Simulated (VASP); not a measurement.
Input of a VASP 6.6.1 run:

POSCAR

```
InSi11O23
1.0
   -2.5104095100      4.3481568300      5.5092742100
    5.0208190300      0.0000000000      5.5092742100
    5.0208190300      8.6963136500      0.0000000000
Si O In
11 23 1
Direct
    0.4042040300      0.9095066600      0.0608031400
    0.9158584700      0.4120453300      0.2783336600
    0.0079709100      0.0047051800      0.2526117300
    0.4973207800      0.5211048800      0.0026615900
    0.0476545300      0.5729772700      0.4574956400
    0.5856804500      0.0869642800      0.2140334400
    0.4040625800      0.9332856000      0.5441008900
    0.9178336900      0.4464533100      0.7938512200
   -0.0024097600      0.0130620900      0.7698220200
    0.1180308900      0.5903587100      0.9545448400
    0.6571860600     -0.1299079500      0.7595489400
   -0.1043919900      0.5039719000      0.4106375700
    0.5279274400      0.9284936200      0.1610357200
    0.0707376500      0.7962680300      0.3655135300
    0.5545601200      0.2981806700      0.0921882700
    0.1801766900      0.0282236200      0.0983077900
    0.7034352500      0.4612743500      0.2498604200
    0.2626286000      0.4336946500      0.4384971200
    0.8145160600      1.0141322400      0.2097128800
    0.4149178000      0.6730186800      0.1053295300
    0.9937976200      0.1745740400      0.3248059400
    0.4562154700      0.0802761800      0.3801031700
    1.0673750300      0.5087770800      0.1304710600
    0.0561385000      0.4603256800      0.8813500800
    0.5787238000      0.9004968700      0.6229379400
    0.0286123900      0.8270441600      0.9112545600
    0.1980849400      0.0358893700      0.6443615200
    0.6944219600      0.6047960300      0.8637692400
    0.3569721600      0.5520537800      0.9008667700
    0.8470741600      0.9583326800      0.7096355600
    0.3969979600      0.7226911700      0.5394060700
    0.9026148800      0.2245222200      0.8175322500
    0.4978141900     -0.0296560400      0.8854666900
    0.9458798900      0.5791369800      0.6293029000
    0.4685554400      0.5855557800      0.3834078400
```

INCAR.step1

```
SYSTEM = InSi11O23
PREC = Accurate
ENCUT = 580
EDIFF = 1E-5
ISMEAR = -1
SIGMA = 0.01
LREAL = Auto
LASPH = .True.
NELM = 120
ALGO = Normal
ISIF = 2
LWAVE = .True.
LCHARG = .False.
GGA = PE
NELECT = 194.0
NBANDS = 120
GGA_COMPAT = .False.
```

Contents of INCAR.step2:

```
SYSTEM = InSi11O23
PREC = Accurate
ENCUT = 580
EDIFF = 1E-6
ISMEAR = -1
SIGMA = 0.01
LREAL = Auto
LASPH = .True.
NELM = 120
ALGO = Normal
ISIF = 2
LWAVE = .False.
LCHARG = .False.
METAGGA = R2SCAN
LHFCALC = .True.
AEXX = 0.1
LMIXTAU = .True.
PRECFOCK = Fast
ISTART = 1
NELECT = 194.0
NBANDS = 120
GGA_COMPAT = .False.
```

KPOINTS

```
Automatic mesh
0
Gamma
  1 1 1
  0 0 0
```

Potentials or basis: VASP PAW PBE potentials, release 64 (Si, O, In_d).

Run with:

```sh
$ cat potpaw_PBE.64/Si/POTCAR potpaw_PBE.64/O/POTCAR potpaw_PBE.64/In_d/POTCAR > POTCAR
$ cp INCAR.step1 INCAR
$ mpirun -np 1 vasp_gam > vasp.out
$ cp INCAR.step2 INCAR
$ mpirun -np 1 vasp_gam > vasp.out
```

**Question.** Predict the largest force.

**Answer.** 0.647 eV/Å.

Forces in eV/Å, atoms in the order of the input:
```
Si   0.015 -0.074 -0.014
Si  -0.033 -0.032 -0.047
Si  -0.017 -0.009  0.015
Si  -0.045  0.003 -0.092
Si   0.029  0.101 -0.040
Si  -0.014  0.015  0.060
Si   0.076  0.054  0.014
Si   0.010 -0.006  0.072
Si  -0.010 -0.062  0.027
Si  -0.083  0.087  0.040
Si   0.087 -0.192  0.163
O   -0.318 -0.056  0.315
O    0.202 -0.228 -0.007
O   -0.076 -0.196 -0.145
O    0.143  0.010  0.007
O   -0.124  0.515 -0.157
O    0.068  0.441  0.262
O    0.561 -0.282  0.156
O    0.258  0.135  0.062
O   -0.153 -0.285  0.301
O   -0.049 -0.507  0.020
O   -0.407  0.093 -0.127
O    0.009 -0.213 -0.220
O    0.344 -0.222  0.075
O    0.195  0.136 -0.205
O   -0.351 -0.225 -0.024
O   -0.168  0.124 -0.280
O    0.001 -0.022 -0.027
O    0.439  0.390 -0.116
O    0.143  0.351 -0.243
O    0.076 -0.249  0.428
O   -0.123 -0.061  0.280
O   -0.329  0.343 -0.264
O   -0.308  0.151 -0.161
In  -0.049 -0.030 -0.130
```

Caveat: the k points lie up to 0.92 Å⁻¹ apart; the cell carries a net charge on a neutralising background, which shifts energy and pressure; the PAW data sets were made with another functional, which shifts forces and pressure a little.

Time and hardware: the r2SCANh single point behind this (35 atoms in its input) took 22 min of wall time on one MPI rank of Intel Xeon 8259CL. The host was shared, so the time is rough.
